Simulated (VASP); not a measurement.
# FeO (I4/mmm) in VASP: notebook, part 2 of 2

VASP 6.6.1. Earlier steps stand in the parts before.

### 5 Single point, LDA, collinear spin, ferromagnetic start

This run uses another cell than the first one, of 10.91 Å³/atom.

The input, INCAR:

```
SYSTEM = FeO
PREC = Accurate
ENCUT = 700
EDIFF = 1E-6
ISMEAR = -1
SIGMA = 0.05
LREAL = .False.
LASPH = .True.
NELM = 200
ALGO = Normal
ISIF = 2
LWAVE = .False.
LCHARG = .False.
ISPIN = 2
MAGMOM = 3 0
LORBIT = 11
LMAXMIX = 4
GGA = CA
NBANDS = 22
GGA_COMPAT = .False.
```

The input, KPOINTS:

```
Automatic mesh
0
Gamma
  12 12 12
  0 0 0
```

The input, POSCAR:

```
FeO
1.0
   -1.6127136786      1.6127136786      2.0971899518
    1.6127136786     -1.6127136786      2.0971899518
    1.6127136786      1.6127136786     -2.0971899518
Fe O
1 1
Direct
    0.0000000000      0.0000000000      0.0000000000
    0.5000000000      0.5000000000      0.0000000000
```

Potentials or basis: VASP PAW LDA potentials, release 64 (Fe_sv, O).

Started as:

```sh
$ cat potpaw_LDA.64/Fe_sv/POTCAR potpaw_LDA.64/O/POTCAR > POTCAR
$ mpirun -np 1 vasp_std > vasp.out
```

OUTCAR:

```text
SYSTEM = FeO
   PREC = Accurate
   ENCUT = 700
   EDIFF = 1E-6
   ISMEAR = -1
   LREAL = .False.
   LASPH = .True.
   NELM = 200
   ISIF = 2
   ISPIN = 2
   LORBIT = 11
   GGA = CA

 ion  position               nearest neighbor table
   1  0.000  0.000  0.000-   2 2.10   2 2.10
   2  0.500  0.500  0.000-   1 2.10   1 2.10

  LATTYP: Found a body centered tetragonal cell.
 ALAT       =     3.2254273572
 C/A-ratio  =     1.3004105934

  Lattice vectors:

 A1 = (  -1.6127136786,   1.6127136786,   2.0971899518)
 A2 = (   1.6127136786,  -1.6127136786,   2.0971899518)
 A3 = (   1.6127136786,   1.6127136786,  -2.0971899518)

Analysis of symmetry for initial positions (statically):
=====================================================================
 Subroutine PRICEL returns:
 Original cell was already a primitive cell.

 Routine SETGRP: Setting up the symmetry group for a
 body centered tetragonal supercell.

 Subroutine GETGRP returns: Found 16 space group operations
 (whereof 16 operations were pure point group operations)
 out of a pool of 16 trial point group operations.

The static configuration has the point symmetry D_4h.

Analysis of symmetry for dynamics (positions and initial velocities):
=====================================================================
 Subroutine PRICEL returns:
 Original cell was already a primitive cell.

 Routine SETGRP: Setting up the symmetry group for a
 body centered tetragonal supercell.

 Subroutine GETGRP returns: Found 16 space group operations
 (whereof 16 operations were pure point group operations)
 out of a pool of 16 trial point group operations.

The dynamic configuration has the point symmetry D_4h.

Analysis of structural, dynamic, and magnetic symmetry:
=====================================================================
 Subroutine PRICEL returns:
 Original cell was already a primitive cell.

 Routine SETGRP: Setting up the symmetry group for a
 body centered tetragonal supercell.

 Subroutine GETGRP returns: Found 16 space group operations
 (whereof 16 operations were pure point group operations)
 out of a pool of 16 trial point group operations.

The overall configuration has the point symmetry D_4h.

 Subroutine INISYM returns: Found 16 space group operations
 (whereof 16 operations are pure point group operations),
 and found     1 'primitive' translations

----------------------------------------------------------------------------------------

                                     Primitive cell

  volume of cell :      21.8179

  direct lattice vectors                    reciprocal lattice vectors
    -1.612713679  1.612713679  2.097189952     0.000000000  0.310036435  0.238414265
     1.612713679 -1.612713679  2.097189952     0.310036435  0.000000000  0.238414265
     1.612713679  1.612713679 -2.097189952     0.310036435  0.310036435  0.000000000

  length of vectors
     3.098369977  3.098369977  3.098369977     0.391106063  0.391106063  0.438457732

  position of ions in fractional coordinates (direct lattice)
     0.000000000  0.000000000  0.000000000
     0.500000000  0.500000000  0.000000000

  ion indices of the primitive-cell ions
   primitive index   ion index
                 1           1
                 2           2

[... 63 lines left out ...]
   ISTART =      0    job   : 0-new  1-cont  2-samecut
   ICHARG =      2    charge: 1-file 2-atom 10-const
   ISPIN  =      2    spin polarized calculation?
   LNONCOLLINEAR =      F non collinear calculations
   LSORBIT =      F    spin-orbit coupling
   LASPH  =      T    aspherical Exc in radial PAW
   ENCUT  =  700.0 eV  51.45 Ry    7.17 a.u.   6.68  6.68  6.68*2*pi/ulx,y,z
   NELM   =    200;   NELMIN=  2; NELMDL= -5     # of ELM steps
   EDIFF  = 0.1E-05   stopping-criterion for ELM
   LREAL  =      F    real-space projection
   EDIFFG = 0.1E-04   stopping-criterion for IOM
   NSW    =      0    number of steps for IOM
   IBRION =     -1    ionic relax: 0-MD 1-quasi-New 2-CG
   NFREE  =      0    steps in history (QN), initial steepest desc. (CG)
   ISIF   =      2    stress and relaxation
   ISYM   =      2    0-nonsym 1-usesym 2-fastsym
   POTIM  = 0.5000    time-step for ionic-motion
   TEBEG  =    0.0;   TEEND  =   0.0 temperature during run
   PSTRESS=    0.0 pullay stress
   NELECT =      22.0000    total number of electrons
   NUPDOWN=      -1.0000    fix difference up-down
   EMIN   =  10.00;   EMAX   =-10.00  energy-range for DOS
   EFERMI =   0.00;   METHOD = LEGACY
   ISMEAR =    -1;   SIGMA  =   0.05  broadening in eV -4-tet -1-fermi 0-gaus
   EFERMI_NEDOS =   21; number of points for ismear=-14 and -15
   IALGO  =     38    algorithm
   IMIX   =      4    mixing-type and parameters
     AMIX     =   0.40;   BMIX     =  1.00
     AMIX_MAG =   1.60;   BMIX_MAG =  1.00
  volume/ion in A,a.u.               =      10.91        73.62
  Fermi-wavevector in a.u.,A,eV,Ry     =   1.641641  3.102252 36.667516  2.694986
  Thomas-Fermi vector in A             =   2.732078
   LORBIT       =     11    0 simple, 1 ext, 2 COOP (PROOUT), +10 PAW based schemes
   GGA     = CA    functional components
   LHFCALC =     F    Hartree Fock is set to
   AEXX    =    0.0000 exact exchange contribution
   IVDW    =     0    specifies the selected vdW correction
   LEPSILON=     F    determine dielectric tensor
   LRPA    =     F    only Hartree local field effects (RPA)
 spin polarized calculation
  energy-cutoff  :      700.00
  volume of cell :       21.82
 maximum number of plane-waves:       936
   NGX = 13   NGY = 13   NGZ = 13

 number of electron      22.0000004 magnetization       3.9971816

 Free energy of the ion-electron system (eV)
  ---------------------------------------------------
  ext. energy  EPLUGINS =         0.00000000
  ---------------------------------------------------
  free energy    TOTEN  =       -16.24888639 eV

  energy without entropy =      -16.23467301  energy(sigma->0) =      -16.24177970

 E-fermi :   8.1081     XC(G=0): -12.5339

 val. band max:        8.1071283450   @ k =  -0.2500   0.0833   0.0000
 cond. band min:       8.1082433768   @ k =  -0.0833   0.1667   0.0833
 fundamental gap:      0.0011150318
 Fermi energy:         8.1080783076

 spin component 1

 k-point     1 :       0.0000    0.0000    0.0000
  band No.  band energies     occupation
      1     -80.5449      1.00000
      2     -47.0935      1.00000
      3     -47.0876      1.00000
      4     -47.0876      1.00000
      5     -11.6977      1.00000
      6       4.3805      1.00000
[... 589 lines left out ...]
     21      31.9855      0.00000
     22      34.2574      0.00000

 [... further k-points ...]

 spin component 2

 k-point     1 :       0.0000    0.0000    0.0000
  band No.  band energies     occupation
      1     -76.7244      1.00000
      2     -43.3972      1.00000
      3     -43.3972      1.00000
      4     -43.3529      1.00000
      5     -11.1502      1.00000
      6       4.9197      1.00000
[... 589 lines left out ...]
     21      32.7638      0.00000
     22      34.9590      0.00000

 [... further k-points ...]

------------------------ aborting loop because EDIFF is reached ----------------------------------------

  FORCE on cell =-STRESS in cart. coord.  units (eV):
  Direction    XX          YY          ZZ          XY          YZ          ZX
  --------------------------------------------------------------------------------------
  -------------------------------------------------------------------------------------
  Total       -3.4751834     -3.4751834     -3.4998151      0.0000000      0.0000000      0.0000000
  in kB     -255.1972637   -255.1972637   -257.0060696      0.0000000      0.0000000      0.0000000
  external PRESSURE =    -255.8001990 kB  Pullay stress =       0.0000000 kB

 VOLUME and BASIS-vectors are now :
 -----------------------------------------------------------------------------
  energy-cutoff  :      700.00
  volume of cell :       21.82
      direct lattice vectors                 reciprocal lattice vectors
    -1.612713679  1.612713679  2.097189952     0.000000000  0.310036435  0.238414265
     1.612713679 -1.612713679  2.097189952     0.310036435  0.000000000  0.238414265
     1.612713679  1.612713679 -2.097189952     0.310036435  0.310036435  0.000000000

 POSITION                                       TOTAL-FORCE (eV/Angst)
 -----------------------------------------------------------------------------------
      0.00000      0.00000      0.00000         0.000000     -0.000000      0.000000
      0.00000      0.00000      2.09719        -0.000000      0.000000     -0.000000
 -----------------------------------------------------------------------------------
    total drift:                                0.000000     -0.000000     -0.000000

  FREE ENERGIE OF THE ION-ELECTRON SYSTEM (eV)
  ---------------------------------------------------
  free  energy   TOTEN  =       -16.2488863884 eV

  energy  without entropy=      -16.2346730132  energy(sigma->0) =      -16.24177970

 total charge

# of ion       s       p       d       tot
------------------------------------------
    1        2.101   5.989   5.505  13.595
    2        1.542   3.374   0.000   4.915
--------------------------------------------------
tot          3.642   9.363   5.505  18.510

 magnetization (x)

# of ion       s       p       d       tot
------------------------------------------
    1        0.015   0.009   3.404   3.427
    2        0.026   0.277   0.000   0.303
--------------------------------------------------
tot          0.041   0.286   3.404   3.730
```

stdout:

```text
POSCAR found type information on POSCAR FeO
 POSCAR found :  2 types and       2 ions
 scaLAPACK will be used
 LDA part: xc-table for (Slater(with rela. corr.)+CA(PZ))
 , standard interpolation
 POSCAR, INCAR and KPOINTS ok, starting setup
 FFT: planning ... GRIDC
 FFT: planning ... GRID_SOFT
 FFT: planning ... GRID
 WAVECAR not read
 entering main loop
```

Run time: 1.7 min. Hardware: 1 thread of Intel Xeon 6975P-C (Granite Rapids), shared host; peak memory 0.28 GiB.

Results:

```yaml
Free_energy: -16.2489 eV
Pressure: -25.6 GPa
Band_gap_on_the_k_mesh: zero (filled and empty bands overlap)
Net_moment: 4.00 μB per cell
Site_moments: Fe +3.43; O +0.30 μB
Valence_electrons_inside_the_program's_atomic_spheres: Fe 13.60; O 4.92
```

Stress tensor (GPa, compression positive):
```
-25.52   0.00   0.00
  0.00 -25.52   0.00
  0.00   0.00 -25.70
```

Levels at points of the mesh, in eV from the Fermi level:
Spin up:
```
           k point  band 11  band 12  band 13  band 14  band 15  band 16
(0.00, 0.00, 0.00)    -3.43    -3.33    -3.31    -0.14    15.00    16.29
(0.50, 0.00, 0.00)    -2.28    -0.63    -0.04     3.77     7.68    10.95
(0.50, 0.50, 0.00)    -2.64    -2.56    -2.53     4.68     7.73    10.72
(0.50, 0.50, 0.50)    -2.58    -2.58    -2.47     4.79     8.77     9.68
```
Spin down:
| k point | band 7 | band 8 | band 9 | band 10 | band 11 | band 12 |
| --- | --- | --- | --- | --- | --- | --- |
| (0.00, 0.00, 0.00) | -2.88 | -2.88 | -0.72 | -0.72 | -0.41 | -0.35 |
| (0.50, 0.00, 0.00) | -4.84 | -4.67 | 0.26 | 0.48 | 0.61 | 2.06 |
| (0.50, 0.50, 0.00) | -4.24 | -3.70 | -1.79 | 0.37 | 0.54 | 0.76 |
| (0.50, 0.50, 0.50) | -4.21 | -4.21 | -1.85 | 0.53 | 0.68 | 0.68 |

Caveat: the cell stands under tension; a cell with one magnetic atom can't hold antiferromagnetic order, which such compounds often take; semilocal functionals often make such compounds metallic where correlation or magnetic order opens a gap, which also shifts bond lengths.

### 6 The runs side by side

| level | potentials or basis | fixed moment (μB) | cell | k mesh | gap on the mesh (eV) | pressure (GPa) | moment (μB) |
| --- | --- | --- | --- | --- | --- | --- | --- |
| PBE | VASP PAW PBE potentials, release 64 (Fe_sv, O) | 1.5 | a = 3.078 Å, angles 117.3, 117.3, 94.8°, 2 atoms | 10 × 10 × 10 | - | -27.2 | 1.50 |
| PBE | VASP PAW PBE potentials, release 64 (Fe_sv, O) | 4.5 | a = 3.078 Å, angles 117.3, 117.3, 94.8°, 2 atoms | 10 × 10 × 10 | - | 0.1 | 4.50 |
| LDA | VASP PAW LDA potentials, release 64 (Fe_sv, O) | - | a = 3.057 Å, angles 117.3, 117.3, 94.8°, 2 atoms | 12 × 12 × 12 | none | -21.2 | 3.98 |
| LDA | VASP PAW LDA potentials, release 64 (Fe_sv, O) | - | a = 3.098 Å, angles 117.3, 117.3, 94.8°, 2 atoms | 12 × 12 × 12 | none | -25.6 | 4.00 |

Alike in all rows: task single point; spin collinear, ferromagnetic start; cutoff (eV) 700; smearing fermi-dirac 0.05 eV.

Caveats: a cell with one magnetic atom can't hold antiferromagnetic order, which such compounds often take; the total moment is fixed, so each spin has its own Fermi level and the state may be an excited one (at least some runs); the cell stands under tension (at least some runs); semilocal functionals often make such compounds metallic where correlation or magnetic order opens a gap, which also shifts bond lengths (at least some runs); the stress differs along the axes, from -35 to -23 GPa (at least some runs); the stress differs along the axes, from -2 to 5 GPa (at least some runs).

Absolute energies hang on the potentials; compare differences alone.
